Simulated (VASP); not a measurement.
# ErTl3Br (P4/mmm) in VASP: relaxation of cell and atoms with PBE

Aim: the relaxation of cell and atoms of ErTl3Br with PBE.

Everything below comes from runs of VASP 6.6.1. Logs are shortened: lines on timing, memory, paths and dates and some standing lists are left out, and cuts for length are marked.

**1. The cell of the first run**

It takes space group P4/mmm (No. 123, tetragonal). Conventional cell: a = 4.309 Å, b = 4.309 Å, c = 9.094 Å, α = 90.00°, β = 90.00°, γ = 90.00°. Within 4.6 Å of Er (site symmetry 4/mmm) lie 8 Tl at 3.40 Å and 4 Er at 4.31 Å and 2 Br at 4.55 Å. Tl (site symmetry 4mm) has 2 Tl at 3.03 Å and 4 Er at 3.40 Å within 4.0 Å. Tl (site symmetry 4/mmm) has 2 Tl at 3.03 Å and 4 Br at 3.05 Å within 4.0 Å. Br (site symmetry 4/mmm) has 4 Tl at 3.05 Å within 4.0 Å.

The cell was generated, and may not be a known phase.

**2. Relaxation of cell and atoms, PBE**

The input, INCAR:

```
SYSTEM = ErTl3Br
PREC = Accurate
ENCUT = 500
EDIFF = 1E-7
ISMEAR = 0
SIGMA = 0.1
LREAL = .False.
LASPH = .True.
NELM = 200
ALGO = Normal
ISIF = 3
LWAVE = .False.
LCHARG = .False.
GGA = PE
IBRION = 2
NSW = 100
EDIFFG = -0.01
GGA_COMPAT = .False.
NELMIN = 4
LMAXMIX = 6
```

The input, KPOINTS:

```
regular mesh
0
Gamma
  10 10 4
  0 0 0
```

The input, POSCAR:

```
ErTl3Br
1.0
    4.3091322129      0.0000000000      0.0000000000
    0.0000000000      4.3091322129      0.0000000000
    0.0000000000      0.0000000000      9.0943379711
Er Tl Br
1 3 1
Direct
    0.0000000000      0.0000000000      0.0000000000
    0.5000000000      0.5000000000      0.1665937007
    0.5000000000      0.5000000000      0.8334062993
    0.5000000000      0.5000000000      0.5000000000
    0.0000000000      0.0000000000      0.5000000000
```

Potentials or basis: VASP PAW PBE potentials, release 64 (Er_3, Tl_d, Br), 4f in core.

Started as:

```sh
$ cat potpaw_PBE.64/Er_3/POTCAR potpaw_PBE.64/Tl_d/POTCAR potpaw_PBE.64/Br/POTCAR > POTCAR
$ mpirun -np 1 vasp_std > vasp.out
```

OUTCAR:

```text
SYSTEM = ErTl3Br
   PREC = Accurate
   ENCUT = 500
   EDIFF = 1E-7
   ISMEAR = 0
   LREAL = .False.
   LASPH = .True.
   NELM = 200
   ISIF = 3
   GGA = PE
   IBRION = 2
   NSW = 100
   EDIFFG = -0.01
   NELMIN = 4

 ion  position               nearest neighbor table
   1  0.000  0.000  0.000-   2 3.40   3 3.40   2 3.40   3 3.40   2 3.40   3 3.40   2 3.40   3 3.40

   2  0.500  0.500  0.167-   3 3.03   4 3.03   1 3.40   1 3.40   1 3.40   1 3.40
   3  0.500  0.500  0.833-   2 3.03   4 3.03   1 3.40   1 3.40   1 3.40   1 3.40
   4  0.500  0.500  0.500-   2 3.03   3 3.03   5 3.05   5 3.05   5 3.05   5 3.05
   5  0.000  0.000  0.500-   4 3.05   4 3.05   4 3.05   4 3.05

  LATTYP: Found a simple tetragonal cell.
 ALAT       =     4.3091322129
 C/A-ratio  =     2.1104801435

  Lattice vectors:

 A1 = (   4.3091322129,   0.0000000000,   0.0000000000)
 A2 = (   0.0000000000,   4.3091322129,   0.0000000000)
 A3 = (   0.0000000000,   0.0000000000,   9.0943379711)

Analysis of symmetry for initial positions (statically):
=====================================================================
 Subroutine PRICEL returns:
 Original cell was already a primitive cell.

 Routine SETGRP: Setting up the symmetry group for a
 simple tetragonal supercell.

 Subroutine GETGRP returns: Found 16 space group operations
 (whereof 16 operations were pure point group operations)
 out of a pool of 16 trial point group operations.

The static configuration has the point symmetry D_4h.

Analysis of symmetry for dynamics (positions and initial velocities):
=====================================================================
 Subroutine PRICEL returns:
 Original cell was already a primitive cell.

 Routine SETGRP: Setting up the symmetry group for a
 simple tetragonal supercell.

 Subroutine GETGRP returns: Found 16 space group operations
 (whereof 16 operations were pure point group operations)
 out of a pool of 16 trial point group operations.

The dynamic configuration has the point symmetry D_4h.

 Subroutine INISYM returns: Found 16 space group operations
 (whereof 16 operations are pure point group operations),
 and found     1 'primitive' translations

----------------------------------------------------------------------------------------

                                     Primitive cell

  volume of cell :     168.8693

  direct lattice vectors                    reciprocal lattice vectors
     4.309132213  0.000000000  0.000000000     0.232065286  0.000000000  0.000000000
     0.000000000  4.309132213  0.000000000     0.000000000  0.232065286  0.000000000
     0.000000000  0.000000000  9.094337971     0.000000000  0.000000000  0.109958526

  length of vectors
     4.309132213  4.309132213  9.094337971     0.232065286  0.232065286  0.109958526

  position of ions in fractional coordinates (direct lattice)
     0.000000000  0.000000000  0.000000000
     0.500000000  0.500000000  0.166593701
     0.500000000  0.500000000  0.833406299
     0.500000000  0.500000000  0.500000000
     0.000000000  0.000000000  0.500000000

  ion indices of the primitive-cell ions
   primitive index   ion index
                 1           1
                 2           2
                 3           3
                 4           4
                 5           5

----------------------------------------------------------------------------------------

 KPOINTS: regular mesh

Automatic generation of k-mesh.
 Grid dimensions read from file:
 generate k-points for:   10   10    4

 Generating k-lattice:

  Cartesian coordinates                     Fractional coordinates (reciprocal lattice)
     0.023206529  0.000000000  0.000000000     0.100000000  0.000000000  0.000000000
     0.000000000  0.023206529  0.000000000     0.000000000  0.100000000  0.000000000
     0.000000000  0.000000000  0.027489632     0.000000000  0.000000000  0.250000000

  Length of vectors
     0.023206529  0.023206529  0.027489632

  Shift w.r.t. Gamma in fractional coordinates (k-lattice)
     0.000000000  0.000000000  0.000000000

 Subroutine IBZKPT returns following result:
 ===========================================

 Found     63 irreducible k-points:

 Following reciprocal coordinates:
            Coordinates               Weight
  0.000000  0.000000  0.000000      1.000000
  0.100000  0.000000  0.000000      4.000000
  0.200000  0.000000  0.000000      4.000000
  0.300000  0.000000  0.000000      4.000000
  0.400000  0.000000  0.000000      4.000000
  0.500000  0.000000  0.000000      2.000000
[... 16 lines left out ...]
  0.100000  0.000000  0.250000      8.000000
  0.200000  0.000000  0.250000      8.000000
 [... further k-points ...]
   k-points           NKPTS =     63   k-points in BZ     NKDIM =     63   number of bands    NBANDS=     33
   number of dos      NEDOS =    301   number of ions     NIONS =      5
   total plane-waves  NPLWV =  71680
   dimension x,y,z NGX =    32 NGY =   32 NGZ =   70
   dimension x,y,z NGXF=    64 NGYF=   64 NGZF=  140
   ions per type =               1   3   1
   NGX,Y,Z   is equivalent  to a cutoff of  12.35, 12.35, 12.80 a.u.
   NGXF,Y,Z  is equivalent  to a cutoff of  24.69, 24.69, 25.59 a.u.
 SYSTEM =  ErTl3Br
   PREC   = accura    normal or accurate (medium, high low for compatibility)
   ISTART =      0    job   : 0-new  1-cont  2-samecut
   ICHARG =      2    charge: 1-file 2-atom 10-const
   ISPIN  =      1    spin polarized calculation?
   LNONCOLLINEAR =      F non collinear calculations
   LSORBIT =      F    spin-orbit coupling
   LASPH  =      T    aspherical Exc in radial PAW
   ENCUT  =  500.0 eV  36.75 Ry    6.06 a.u.   7.86  7.86 16.58*2*pi/ulx,y,z
   NELM   =    200;   NELMIN=  4; NELMDL= -5     # of ELM steps
   EDIFF  = 0.1E-06   stopping-criterion for ELM
   LREAL  =      F    real-space projection
   EDIFFG = -.1E-01   stopping-criterion for IOM
   NSW    =    100    number of steps for IOM
   IBRION =      2    ionic relax: 0-MD 1-quasi-New 2-CG
   NFREE  =      1    steps in history (QN), initial steepest desc. (CG)
   ISIF   =      3    stress and relaxation
   ISYM   =      2    0-nonsym 1-usesym 2-fastsym
   POTIM  = 0.5000    time-step for ionic-motion
   TEBEG  =    0.0;   TEEND  =   0.0 temperature during run
   PSTRESS=    0.0 pullay stress
   NELECT =      55.0000    total number of electrons
   NUPDOWN=      -1.0000    fix difference up-down
   EMIN   =  10.00;   EMAX   =-10.00  energy-range for DOS
   EFERMI =   0.00;   METHOD = LEGACY
   ISMEAR =     0;   SIGMA  =   0.10  broadening in eV -4-tet -1-fermi 0-gaus
   EFERMI_NEDOS =   21; number of points for ismear=-14 and -15
   IALGO  =     38    algorithm
   IMIX   =      4    mixing-type and parameters
     AMIX     =   0.40;   BMIX     =  1.00
     AMIX_MAG =   1.60;   BMIX_MAG =  1.00
  volume/ion in A,a.u.               =      33.77       227.92
  Fermi-wavevector in a.u.,A,eV,Ry     =   1.126364  2.128520 17.261660  1.268696
  Thomas-Fermi vector in A             =   2.263046
   LORBIT       =      0    0 simple, 1 ext, 2 COOP (PROOUT), +10 PAW based schemes
   GGA     = PE    functional components
   LHFCALC =     F    Hartree Fock is set to
   AEXX    =    0.0000 exact exchange contribution
   IVDW    =     0    specifies the selected vdW correction
   LEPSILON=     F    determine dielectric tensor
   LRPA    =     F    only Hartree local field effects (RPA)
 conjugate gradient relaxation of ions
 non-spin polarized calculation
 Gauss-broadening in eV      SIGMA  =   0.10
  energy-cutoff  :      500.00
  volume of cell :      168.87
 maximum number of plane-waves:      4312
 NGX is ok and might be reduce to    32
   NGX = 15   NGY = 15   NGZ = 33

--------------------------------------- Ionic step        1  -------------------------------------------

 number of electron      55.0000012 magnetization

 Free energy of the ion-electron system (eV)
  ---------------------------------------------------
  ext. energy  EPLUGINS =         0.00000000
  ---------------------------------------------------
  free energy    TOTEN  =       -13.23210189 eV

  energy without entropy =      -13.20919228  energy(sigma->0) =      -13.22064708

------------------------ aborting loop because EDIFF is reached ----------------------------------------

  FORCE on cell =-STRESS in cart. coord.  units (eV):
  Direction    XX          YY          ZZ          XY          YZ          ZX
  --------------------------------------------------------------------------------------
  -------------------------------------------------------------------------------------
  Total       -0.6049782     -0.6049782      1.8563961      0.0000000      0.0000000      0.0000000
  in kB       -5.7398371     -5.7398371     17.6128851      0.0000000      0.0000000      0.0000000
  external PRESSURE =       2.0444037 kB  Pullay stress =       0.0000000 kB
[... 297 lines left out ...]
  energy  without entropy=      -13.2651461494  energy(sigma->0) =      -13.27579021

--------------------------------------- Ionic step        9  -------------------------------------------

 number of electron      55.0000008 magnetization

 Free energy of the ion-electron system (eV)
  ---------------------------------------------------
  ext. energy  EPLUGINS =         0.00000000
  ---------------------------------------------------
  free energy    TOTEN  =       -13.28650907 eV

  energy without entropy =      -13.26526963  energy(sigma->0) =      -13.27588935

 E-fermi :   3.5707     XC(G=0):  -8.9505

 val. band max:        3.5664443211   @ k =   0.3000   0.2000   0.2500
 cond. band min:       3.5752387469   @ k =   0.4000   0.3000   0.2500
 fundamental gap:      0.0087944258
 Fermi energy:         3.5706902983

 k-point     1 :       0.0000    0.0000    0.0000
  band No.  band energies     occupation
      1     -22.4309      2.00000
      2     -22.2587      2.00000
      3     -22.2587      2.00000
      4     -11.5166      2.00000
      5      -8.0933      2.00000
      6      -7.7430      2.00000
[... 853 lines left out ...]
     32       5.8043      0.00000
     33       7.1031      0.00000

 [... further k-points ...]

------------------------ aborting loop because EDIFF is reached ----------------------------------------

  FORCE on cell =-STRESS in cart. coord.  units (eV):
  Direction    XX          YY          ZZ          XY          YZ          ZX
  --------------------------------------------------------------------------------------
  -------------------------------------------------------------------------------------
  Total       -0.0221811     -0.0221811     -0.0049329      0.0000000      0.0000000      0.0000000
  in kB       -0.2078173     -0.2078173     -0.0462168      0.0000000      0.0000000      0.0000000
  external PRESSURE =      -0.1539504 kB  Pullay stress =       0.0000000 kB
[... 20 lines left out ...]
  FREE ENERGIE OF THE ION-ELECTRON SYSTEM (eV)
  ---------------------------------------------------
  free  energy   TOTEN  =       -13.2865090661 eV

  energy  without entropy=      -13.2652696266  energy(sigma->0) =      -13.27588935

 reached required accuracy - stopping structural energy minimisation
```

It took 17 min on 1 thread of Intel Xeon 6975P-C (Granite Rapids), shared host; peak memory 0.52 GiB.

Results:

```
Free energy                           : -13.2865 eV
Relaxed volume                        : 34.20 Å³/atom
Relaxed cell                          : a = 4.238 Å, b = 4.238 Å, c = 9.523 Å, α = 90.00°, β = 90.00°, γ = 90.00°
Space group after relaxing (to 0.1 Å) : P4/mmm (No. 123)
Energy gained by relaxing             : 10.9 meV/atom
Ionic steps                           : 9
Pressure after relaxing               : 0.0 GPa
Largest force after relaxing          : 0.005 eV/Å
Band gap on the k mesh                : zero (an odd number of electrons rules out a gap without spin polarisation)
```

Forces on the atoms (eV/Å):
```
Er   0.000  0.000  0.000
Tl   0.000  0.000 -0.005
Tl   0.000  0.000  0.005
Tl   0.000  0.000  0.000
Br   0.000  0.000  0.000
```

Step by step:
```tsv
step	energy change (eV)	largest force (eV/Å)	pressure (GPa)	volume (Å³)
1	0.0000	0.1580	0.20	168.87
2	-0.0333	0.1071	0.07	169.89
3	-0.0531	0.0515	-0.03	171.23
4	-0.0538	0.0427	-0.04	171.50
5	-0.0538	0.0413	-0.04	171.55
6	-0.0541	0.0325	-0.01	171.28
7	-0.0543	0.0176	0.03	170.82
8	-0.0543	0.0130	0.05	170.68
9	-0.0544	0.0047	-0.02	171.01
```

Final structure:
```xyz
5
Lattice="4.2376 0.0000 0.0000 0.0000 4.2376 0.0000 0.0000 0.0000 9.5231" Properties=species:S:1:pos:R:3 pbc="T T T"
Er    0.0000    0.0000    9.5231
Tl    2.1188    2.1188    1.6206
Tl    2.1188    2.1188    7.9025
Tl    2.1188    2.1188    4.7615
Br    0.0000    0.0000    4.7615
```

Caveat: spin-orbit coupling is left out, which moves the levels of the heavy elements; the 4f electrons are frozen in the core, so they carry no moment and show no levels; an odd number of electrons without spin polarisation forces a metal; a magnetic or distorted state may lie lower; the run has no spin polarisation. Spin polarisation is off, so any magnetic state and its effect on volume and gap are missing.
